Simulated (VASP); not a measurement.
Write the native input for VASP 6.6.1 that does the following.

- Task: relaxation of cell and atoms
- Functional: PBEsol
- Potentials or basis: VASP PAW PBE potentials, release 64 (V_sv, N)
- Cutoff: 600 eV
- k mesh: 8 × 8 × 8
- Occupations: gaussian, width 0.1 eV
- Spin: no spin polarisation
- Dipole correction: no
- Further INCAR settings: ALGO = Normal; EDIFF = 1e-07; IBRION = 2; EDIFFG = -0.05; NSW = 100; ISIF = 3

The structure of VN lies in POSCAR:

```
VN
1.0
    0.0000000000      2.0600010983      2.0600010983
    2.0600010983      0.0000000000      2.0600010983
    2.0600010983      2.0600010983      0.0000000000
V N
1 1
Direct
    0.5000000000      0.5000000000      0.5000000000
    0.0000000000      0.0000000000      0.0000000000
```

One way to write it, as run:

INCAR

```
SYSTEM = VN
PREC = Accurate
ENCUT = 600
EDIFF = 1E-7
ISMEAR = 0
SIGMA = 0.1
LREAL = .False.
LASPH = .True.
NELM = 120
ALGO = Normal
ISIF = 3
LWAVE = .False.
LCHARG = .False.
GGA = PS
IBRION = 2
NSW = 100
EDIFFG = -0.05
GGA_COMPAT = .False.
NELMIN = 4
```

KPOINTS

```
Automatic mesh
0
Gamma
  8 8 8
  0 0 0
```

Potentials or basis: VASP PAW PBE potentials, release 64 (V_sv, N).

Run with:

```bash
$ cat potpaw_PBE.64/V_sv/POTCAR potpaw_PBE.64/N/POTCAR > POTCAR
$ mpirun -np 1 vasp_std > vasp.out
```

Results of the run:

```json
{
 "Relaxed volume": "8.46 Å³/atom",
 "Relaxed cell": "a = 2.882 Å, b = 2.882 Å, c = 2.882 Å, α = 60.00°, β = 60.00°, γ = 60.00°",
 "Space group after relaxing (to 0.05 Å)": "Fm-3m (No. 225)",
 "Energy gained by relaxing": "9.5 meV/atom",
 "Ionic steps": "3",
 "Pressure after relaxing": "-0.2 GPa"
}
```

Caveat: the PAW data sets were made with another functional, which shifts forces and pressure a little; the run has no spin polarisation.

Run time: 9.3 s on 1 thread of Intel(R) Xeon(R) 6975P-C (Granite Rapids) (shared host), peak memory 0.14 GiB.
